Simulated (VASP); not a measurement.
# LiGeN in VASP: notebook

Runs on LiGeN. Level: PBE. Tasks: single point.

All numbers are computed with VASP 6.6.1; they aren't measurements. Logs are shortened: lines on timing, memory, paths and dates and some standing lists are left out, and cuts for length are marked.

## (1) The cell of the first run

It takes space group Cm (No. 8, monoclinic). The conventional cell has a = 5.222 Å, b = 3.011 Å, c = 4.732 Å, α = 90.00°, β = 90.65°, γ = 90.00°. Li (site symmetry m) has 3 N at 2.15 Å and 6 Ge at 2.86 to 3.05 Å and 6 Li at 3.01 Å within 3.1 Å. Within 2.7 Å of Ge (site symmetry m) lie 3 N at 2.01 Å. N (site symmetry m) has 3 Ge at 2.01 Å and 3 Li at 2.15 Å within 2.7 Å.

## (2) Single point, PBE

File INCAR:

```
ALGO = Normal ; EDIFF = 1E-6
ENCUT = 750 ; GGA = PE
GGA_COMPAT = F ; ISIF = 2
ISMEAR = 0 ; LASPH = T
LCHARG = F ; LREAL = F
LWAVE = F ; NBANDS = 18
NELM = 120 ; PREC = Accurate
SIGMA = 0.1
```

File KPOINTS:

```
k-points
0
Gamma
  6 6 4
```

File POSCAR:

```
LiGeN
1.0
    2.6108373629     -1.5053190323      0.0000000000
    2.6108373629      1.5053190323      0.0000000000
   -0.0536409086      0.0000000000      4.7321757924
Li Ge N
1 1 1
Direct
    0.0770999810      0.0770999810      0.9891316034
    0.4152211871      0.4152211871      0.4687052934
    0.7467472397      0.7467472397      0.2561631032
```

Potentials or basis: VASP PAW PBE potentials, release 64 (Li_sv, Ge_d, N).

Launch:

```console
$ cat potpaw_PBE.64/Li_sv/POTCAR potpaw_PBE.64/Ge_d/POTCAR potpaw_PBE.64/N/POTCAR > POTCAR
$ mpirun -np 1 vasp_std > vasp.out
```

OUTCAR:

```text
EDIFF = 1E-6
   ENCUT = 750
   GGA = PE
   ISIF = 2
   ISMEAR = 0
   LASPH = T
   LREAL = F
   NELM = 120
   PREC = Accurate

 ion  position               nearest neighbor table
   1  0.077  0.077  0.989-   3 2.15   3 2.15   3 2.15
   2  0.415  0.415  0.469-   3 2.01   3 2.01   3 2.01
   3  0.747  0.747  0.256-   2 2.01   2 2.01   2 2.01   1 2.15   1 2.15   1 2.15

  LATTYP: Found a base centered monoclinic cell.
 ALAT       =     5.2216747258
 B/A-ratio  =     0.5765656083
 C/A-ratio  =     0.9063145544
 COS(beta)  =    -0.0113346302

  Lattice vectors:

 A1 = (   2.6108373629,  -1.5053190323,   0.0000000000)
 A2 = (   2.6108373629,   1.5053190323,   0.0000000000)
 A3 = (  -0.0536409086,   0.0000000000,   4.7321757924)

Analysis of symmetry for initial positions (statically):
=====================================================================
 Subroutine PRICEL returns:
 Original cell was already a primitive cell.

 Routine SETGRP: Setting up the symmetry group for a
 base centered monoclinic supercell.

 Subroutine GETGRP returns: Found  2 space group operations
 (whereof  2 operations were pure point group operations)
 out of a pool of  4 trial point group operations.

The static configuration has the point symmetry C_1h.

Analysis of symmetry for dynamics (positions and initial velocities):
=====================================================================
 Subroutine PRICEL returns:
 Original cell was already a primitive cell.

 Routine SETGRP: Setting up the symmetry group for a
 base centered monoclinic supercell.

 Subroutine GETGRP returns: Found  2 space group operations
 (whereof  2 operations were pure point group operations)
 out of a pool of  4 trial point group operations.

The dynamic configuration has the point symmetry C_1h.

 Subroutine INISYM returns: Found  2 space group operations
 (whereof  2 operations are pure point group operations),
 and found     1 'primitive' translations

----------------------------------------------------------------------------------------

                                     Primitive cell

  volume of cell :      37.1963

  direct lattice vectors                    reciprocal lattice vectors
     2.610837363 -1.505319032  0.000000000     0.191509440 -0.332155503  0.002170828
     2.610837363  1.505319032  0.000000000     0.191509440  0.332155503  0.002170828
    -0.053640909  0.000000000  4.732175792     0.000000000  0.000000000  0.211319284

  length of vectors
     3.013711520  3.013711520  4.732479802     0.383416035  0.383416035  0.211319284

  position of ions in fractional coordinates (direct lattice)
     0.077099981  0.077099981  0.989131603
     0.415221187  0.415221187  0.468705293
     0.746747240  0.746747240  0.256163103

  ion indices of the primitive-cell ions
   primitive index   ion index
                 1           1
                 2           2
                 3           3

----------------------------------------------------------------------------------------

 KPOINTS: k-points

Automatic generation of k-mesh.
 Grid dimensions read from file:
 generate k-points for:    6    6    4

 Generating k-lattice:

  Cartesian coordinates                     Fractional coordinates (reciprocal lattice)
     0.031918240 -0.055359250  0.000361805     0.166666667  0.000000000  0.000000000
     0.031918240  0.055359250  0.000361805     0.000000000  0.166666667  0.000000000
     0.000000000  0.000000000  0.052829821     0.000000000  0.000000000  0.250000000

  Length of vectors
     0.063902673  0.063902673  0.052829821

  Shift w.r.t. Gamma in fractional coordinates (k-lattice)
     0.000000000  0.000000000  0.000000000

 Subroutine IBZKPT returns following result:
 ===========================================

 Found     47 irreducible k-points:

 Following reciprocal coordinates:
            Coordinates               Weight
  0.000000  0.000000  0.000000      1.000000
  0.166667  0.000000  0.000000      4.000000
  0.333333  0.000000  0.000000      4.000000
  0.500000  0.000000  0.000000      2.000000
  0.166667  0.166667  0.000000      2.000000
  0.333333  0.166667  0.000000      4.000000
[... 16 lines left out ...]
 -0.333333  0.166667  0.250000      4.000000
 -0.166667  0.166667  0.250000      4.000000
 [... further k-points ...]
   k-points           NKPTS =     47   k-points in BZ     NKDIM =     47   number of bands    NBANDS=     18
   number of dos      NEDOS =    301   number of ions     NIONS =      3
   total plane-waves  NPLWV =  32928
   dimension x,y,z NGX =    28 NGY =   28 NGZ =   42
   dimension x,y,z NGXF=    56 NGYF=   56 NGZF=   84
   ions per type =               1   1   1
   NGX,Y,Z   is equivalent  to a cutoff of  15.45, 15.45, 14.75 a.u.
   NGXF,Y,Z  is equivalent  to a cutoff of  30.89, 30.89, 29.51 a.u.
 SYSTEM =  unknown system
   PREC   = accura    normal or accurate (medium, high low for compatibility)
   ISTART =      0    job   : 0-new  1-cont  2-samecut
   ICHARG =      2    charge: 1-file 2-atom 10-const
   ISPIN  =      1    spin polarized calculation?
   LNONCOLLINEAR =      F non collinear calculations
   LSORBIT =      F    spin-orbit coupling
   LASPH  =      T    aspherical Exc in radial PAW
   ENCUT  =  750.0 eV  55.12 Ry    7.42 a.u.   6.73  6.73 10.57*2*pi/ulx,y,z
   NELM   =    120;   NELMIN=  2; NELMDL= -5     # of ELM steps
   EDIFF  = 0.1E-05   stopping-criterion for ELM
   LREAL  =      F    real-space projection
   EDIFFG = 0.1E-04   stopping-criterion for IOM
   NSW    =      0    number of steps for IOM
   IBRION =     -1    ionic relax: 0-MD 1-quasi-New 2-CG
   NFREE  =      0    steps in history (QN), initial steepest desc. (CG)
   ISIF   =      2    stress and relaxation
   ISYM   =      2    0-nonsym 1-usesym 2-fastsym
   POTIM  = 0.5000    time-step for ionic-motion
   TEBEG  =    0.0;   TEEND  =   0.0 temperature during run
   PSTRESS=    0.0 pullay stress
   NELECT =      22.0000    total number of electrons
   NUPDOWN=      -1.0000    fix difference up-down
   EMIN   =  10.00;   EMAX   =-10.00  energy-range for DOS
   EFERMI =   0.00;   METHOD = LEGACY
   ISMEAR =     0;   SIGMA  =   0.10  broadening in eV -4-tet -1-fermi 0-gaus
   EFERMI_NEDOS =   21; number of points for ismear=-14 and -15
   IALGO  =     38    algorithm
   IMIX   =      4    mixing-type and parameters
     AMIX     =   0.40;   BMIX     =  1.00
     AMIX_MAG =   1.60;   BMIX_MAG =  1.00
  volume/ion in A,a.u.               =      12.40        83.67
  Fermi-wavevector in a.u.,A,eV,Ry     =   1.374198  2.596858 25.693516  1.888420
  Thomas-Fermi vector in A             =   2.499646
   LORBIT       =      0    0 simple, 1 ext, 2 COOP (PROOUT), +10 PAW based schemes
   GGA     = PE    functional components
   LHFCALC =     F    Hartree Fock is set to
   AEXX    =    0.0000 exact exchange contribution
   IVDW    =     0    specifies the selected vdW correction
   LEPSILON=     F    determine dielectric tensor
   LRPA    =     F    only Hartree local field effects (RPA)
 non-spin polarized calculation
 Gauss-broadening in eV      SIGMA  =   0.10
  energy-cutoff  :      750.00
  volume of cell :       37.20
 maximum number of plane-waves:      1759
   NGX = 13   NGY = 13   NGZ = 21

 number of electron      22.0000000 magnetization

 Free energy of the ion-electron system (eV)
  ---------------------------------------------------
  ext. energy  EPLUGINS =         0.00000000
  ---------------------------------------------------
  free energy    TOTEN  =       -15.68736068 eV

  energy without entropy =      -15.68736068  energy(sigma->0) =      -15.68736068

 E-fermi :   4.9558     XC(G=0): -10.3702

 val. band max:        4.4748591174   @ k =  -0.1667   0.1667   0.5000
 cond. band min:       5.7199976961   @ k =   0.5000   0.5000   0.0000
 fundamental gap:      1.2451385787
 Fermi energy:         4.9558047488

 k-point     1 :       0.0000    0.0000    0.0000
  band No.  band energies     occupation
      1     -40.5667      2.00000
      2     -19.4510      2.00000
      3     -19.4501      2.00000
      4     -19.3391      2.00000
      5     -19.3058      2.00000
      6     -19.3057      2.00000
[... 10 lines left out ...]
     17      19.6761      0.00000
     18      19.8514      0.00000

 k-point     2 :       0.1667    0.0000    0.0000
  band No.  band energies     occupation
      1     -40.5626      2.00000
      2     -19.4643      2.00000
      3     -19.4272      2.00000
      4     -19.3301      2.00000
      5     -19.3146      2.00000
      6     -19.3092      2.00000
[... 10 lines left out ...]
     17      18.2853      0.00000
     18      18.6325      0.00000

 k-point     3 :       0.3333    0.0000    0.0000
  band No.  band energies     occupation
      1     -40.5545      2.00000
      2     -19.4966      2.00000
      3     -19.3807      2.00000
      4     -19.3586      2.00000
      5     -19.3151      2.00000
      6     -19.2820      2.00000
[... 10 lines left out ...]
     17      16.7938      0.00000
     18      17.4532      0.00000

 k-point     4 :       0.5000    0.0000    0.0000
  band No.  band energies     occupation
      1     -40.5504      2.00000
      2     -19.5141      2.00000
      3     -19.3732      2.00000
      4     -19.3590      2.00000
      5     -19.3163      2.00000
      6     -19.2641      2.00000
[... 10 lines left out ...]
     17      16.8071      0.00000
     18      17.0402      0.00000

 k-point     5 :       0.1667    0.1667    0.0000
  band No.  band energies     occupation
      1     -40.5626      2.00000
      2     -19.4649      2.00000
      3     -19.4267      2.00000
      4     -19.3298      2.00000
      5     -19.3148      2.00000
      6     -19.3092      2.00000
[... 10 lines left out ...]
     17      18.3418      0.00000
     18      18.7762      0.00000

 k-point     6 :       0.3333    0.1667    0.0000
  band No.  band energies     occupation
      1     -40.5566      2.00000
      2     -19.4777      2.00000
      3     -19.4039      2.00000
      4     -19.3466      2.00000
      5     -19.3174      2.00000
      6     -19.2908      2.00000
[... 10 lines left out ...]
     17      16.4800      0.00000
     18      17.4439      0.00000

 k-point     7 :       0.5000    0.1667    0.0000
  band No.  band energies     occupation
      1     -40.5504      2.00000
      2     -19.4915      2.00000
      3     -19.3826      2.00000
      4     -19.3602      2.00000
      5     -19.3253      2.00000
      6     -19.2678      2.00000
[... 10 lines left out ...]
     17      15.9313      0.00000
     18      17.3007      0.00000

 k-point     8 :      -0.3333    0.1667    0.0000
  band No.  band energies     occupation
      1     -40.5504      2.00000
      2     -19.4915      2.00000
      3     -19.3826      2.00000
      4     -19.3606      2.00000
      5     -19.3253      2.00000
      6     -19.2675      2.00000
[... 10 lines left out ...]
     17      15.9357      0.00000
     18      17.3026      0.00000
[... 229 lines left out ...]
     17      17.2172      0.00000
     18      17.5407      0.00000

 k-point    20 :       0.1667    0.1667    0.2500
  band No.  band energies     occupation
      1     -40.5626      2.00000
      2     -19.4649      2.00000
      3     -19.4267      2.00000
      4     -19.3298      2.00000
      5     -19.3146      2.00000
      6     -19.3093      2.00000
[... 10 lines left out ...]
     17      17.0684      0.00000
     18      17.5932      0.00000

 k-point    21 :       0.3333    0.1667    0.2500
  band No.  band energies     occupation
      1     -40.5565      2.00000
      2     -19.4777      2.00000
      3     -19.4039      2.00000
      4     -19.3467      2.00000
      5     -19.3175      2.00000
      6     -19.2905      2.00000
[... 10 lines left out ...]
     17      16.4693      0.00000
     18      17.4226      0.00000

 k-point    22 :       0.5000    0.1667    0.2500
  band No.  band energies     occupation
      1     -40.5504      2.00000
      2     -19.4915      2.00000
      3     -19.3827      2.00000
      4     -19.3603      2.00000
      5     -19.3254      2.00000
      6     -19.2675      2.00000
[... 10 lines left out ...]
     17      15.8226      0.00000
     18      17.0051      0.00000

 k-point    23 :      -0.3333    0.1667    0.2500
  band No.  band energies     occupation
      1     -40.5504      2.00000
      2     -19.4916      2.00000
      3     -19.3826      2.00000
      4     -19.3607      2.00000
      5     -19.3253      2.00000
      6     -19.2671      2.00000
[... 10 lines left out ...]
     17      16.0878      0.00000
     18      17.0467      0.00000

 k-point    24 :      -0.1667    0.1667    0.2500
  band No.  band energies     occupation
      1     -40.5565      2.00000
      2     -19.4774      2.00000
      3     -19.4040      2.00000
      4     -19.3473      2.00000
      5     -19.3174      2.00000
      6     -19.2900      2.00000
[... 10 lines left out ...]
     17      16.5889      0.00000
     18      17.3823      0.00000

 [... further k-points ...]

------------------------ aborting loop because EDIFF is reached ----------------------------------------

  FORCE on cell =-STRESS in cart. coord.  units (eV):
  Direction    XX          YY          ZZ          XY          YZ          ZX
  --------------------------------------------------------------------------------------
  -------------------------------------------------------------------------------------
  Total       -0.0263937     -0.0013448     -0.0303562      0.0000000      0.0000000      0.0399772
  in kB       -1.1368738     -0.0579271     -1.3075510      0.0000000      0.0000000      1.7219645
  external PRESSURE =      -0.8341173 kB  Pullay stress =       0.0000000 kB

 VOLUME and BASIS-vectors are now :
 -----------------------------------------------------------------------------
  energy-cutoff  :      750.00
  volume of cell :       37.20
      direct lattice vectors                 reciprocal lattice vectors
     2.610837363 -1.505319032  0.000000000     0.191509440 -0.332155503  0.002170828
     2.610837363  1.505319032  0.000000000     0.191509440  0.332155503  0.002170828
    -0.053640909  0.000000000  4.732175792     0.000000000  0.000000000  0.211319284

 POSITION                                       TOTAL-FORCE (eV/Angst)
 -----------------------------------------------------------------------------------
      0.34953      0.00000      4.68074         0.002127      0.000000      0.002342
      2.14301      0.00000      2.21800         0.009237      0.000000      0.007115
      3.88553      0.00000      1.21221        -0.011364      0.000000     -0.009457
 -----------------------------------------------------------------------------------
    total drift:                               -0.000499      0.000000      0.000254

  FREE ENERGIE OF THE ION-ELECTRON SYSTEM (eV)
  ---------------------------------------------------
  free  energy   TOTEN  =       -15.6873606787 eV

  energy  without entropy=      -15.6873606787  energy(sigma->0) =      -15.68736068
```

Wall time 43 s (1 thread of Intel Xeon 8481C, shared host); peak memory 0.21 GiB.

Results:

* Free energy: -15.6874 eV
* Pressure: -0.1 GPa
* Largest force: 0.015 eV/Å
* Band gap on the k mesh: 1.25 eV (least direct gap 2.07 eV)

Forces on the atoms (eV/Å):
```
Li   0.002  0.000  0.002
Ge   0.009  0.000  0.007
N   -0.011  0.000 -0.009
```

Levels at points of the mesh, in eV from the valence-band top:
| k point | band 9 | band 10 | band 11 | band 12 | band 13 | band 14 |
| --- | --- | --- | --- | --- | --- | --- |
| (0.00, 0.00, 0.00) | -2.30 | -1.01 | -1.01 | 3.64 | 7.59 | 8.25 |
| (0.50, 0.00, 0.00) | -3.43 | -2.60 | -0.84 | 1.31 | 5.21 | 6.13 |
| (0.50, 0.50, 0.00) | -3.43 | -2.59 | -0.82 | 1.25 | 5.22 | 6.27 |
| (0.00, 0.00, 0.50) | -1.00 | -0.99 | -0.23 | 2.62 | 7.10 | 8.44 |
| (0.50, 0.00, 0.50) | -4.13 | -2.55 | -1.20 | 2.37 | 5.37 | 7.46 |
| (0.50, 0.50, 0.50) | -4.13 | -2.54 | -1.22 | 2.43 | 5.30 | 7.49 |

A k mesh can miss the band edges.

## (3) Single point, PBE

File INCAR:

```
PREC = Accurate
ENCUT = 750
EDIFF = 1E-6
ISMEAR = 0
SIGMA = 0.1
LREAL = False
LASPH = True
NELM = 120
ALGO = Normal
ISIF = 2
LWAVE = False
LCHARG = False
GGA = PE
NBANDS = 18
GGA_COMPAT = False
```

File KPOINTS:

```
regular mesh
0
Gamma
  6 6 4
```

File POSCAR:

```
LiGeN
1.0
    2.9901288314      0.0041678341     -0.3727181619
    1.4781699097      2.6099120215     -0.2868597399
    0.5987704255      0.1876364002      4.6894846425
Li Ge N
1 1 1
Direct
    0.6234215156      0.2200208300      0.7438159161
    0.9547695423      0.5527712181      0.2231227285
    0.2889535121      0.8863530219      0.0106909453
```

Potentials or basis: VASP PAW PBE potentials, release 64 (Li_sv, Ge_d, N).

Launch:

```console
$ cat potpaw_PBE.64/Li_sv/POTCAR potpaw_PBE.64/Ge_d/POTCAR potpaw_PBE.64/N/POTCAR > POTCAR
$ mpirun -np 1 vasp_std > vasp.out
```

Run time: 65 s. Hardware: 1 thread of Intel Xeon (Emerald Rapids), shared host; peak memory 0.24 GiB.

Results (log left out):

- Free energy: -15.6875 eV
- Pressure: -0.1 GPa
- Largest force: 0.021 eV/Å
- Band gap on the k mesh: 1.29 eV (least direct gap 2.11 eV)

Forces in eV/Å, atoms in the order of the input:
```
Li  -0.001  0.000 -0.003
Ge   0.003  0.001  0.021
N   -0.002 -0.001 -0.018
```

Levels at points of the mesh, in eV from the valence-band top:
```csv
k point,band 8,band 9,band 10,band 11,band 12,band 13,band 14,band 15
"(0.00, 0.00, 0.00)",-6.88,-2.29,-1.01,-1.01,3.64,7.59,8.25,8.26
"(0.50, 0.00, 0.00)",-8.41,-3.42,-2.60,-0.82,1.29,5.22,6.20,8.30
"(0.00, 0.50, 0.00)",-8.41,-3.42,-2.60,-0.82,1.29,5.22,6.19,8.29
"(0.50, 0.50, 0.00)",-8.41,-3.42,-2.60,-0.83,1.31,5.22,6.16,8.29
"(0.00, 0.00, 0.50)",-7.56,-1.00,-1.00,-0.22,2.62,7.10,8.46,8.47
"(0.50, 0.00, 0.50)",-8.34,-4.12,-2.55,-1.20,2.40,5.34,7.48,8.92
"(0.00, 0.50, 0.50)",-8.34,-4.12,-2.55,-1.20,2.40,5.35,7.48,8.95
"(0.50, 0.50, 0.50)",-8.34,-4.12,-2.55,-1.20,2.38,5.36,7.47,9.00
```

A k mesh can miss the band edges.
